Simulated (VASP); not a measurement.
PdPtAu, 3 atoms in the cell. It takes space group P3m1 (No. 156, trigonal). Conventional cell: a = 2.790 Å, b = 2.790 Å, c = 6.880 Å, α = 90.00°, β = 90.00°, γ = 120.00°. Within 3.6 Å of Pd (site symmetry 3m) lie 3 Pt at 2.75 Å and 6 Pd at 2.79 Å and 3 Au at 2.80 Å. Within 3.6 Å of Pt (site symmetry 3m) lie 3 Pd at 2.75 Å and 6 Pt at 2.79 Å and 3 Au at 2.85 Å. Au (site symmetry 3m) has 6 Au at 2.79 Å and 3 Pd at 2.80 Å and 3 Pt at 2.85 Å within 3.7 Å. 

| Item | Value |
| --- | --- |
| Program | VASP 6.6.1 |
| Task | single point |
| Functional | PBEsol |
| Potentials or basis | VASP PAW PBE potentials, release 64 (Pd, Pt, Au) |
| Cutoff | 500 eV |
| k mesh | 9 × 9 × 4 |
| Occupations | gaussian, width 0.01 eV |
| Spin | no spin polarisation |
| Dipole correction | no |
| Further INCAR settings | ALGO = Normal; EDIFF = 1e-06; NBANDS = 22 |

Potentials or basis: VASP PAW PBE potentials, release 64 (Pd, Pt, Au).

Command:

```console
$ cat potpaw_PBE.64/Pd/POTCAR potpaw_PBE.64/Pt/POTCAR potpaw_PBE.64/Au/POTCAR > POTCAR
$ mpirun -np 1 vasp_std > vasp.out
```

Hardware: 1 thread of Intel Xeon 8481C, on a shared host.

Estimate the wall time of this run.

Run time: 36 s on 1 thread of Intel Xeon 8481C (shared host), peak memory 0.19 GiB. Counts: scf iterations 16, k points 43.
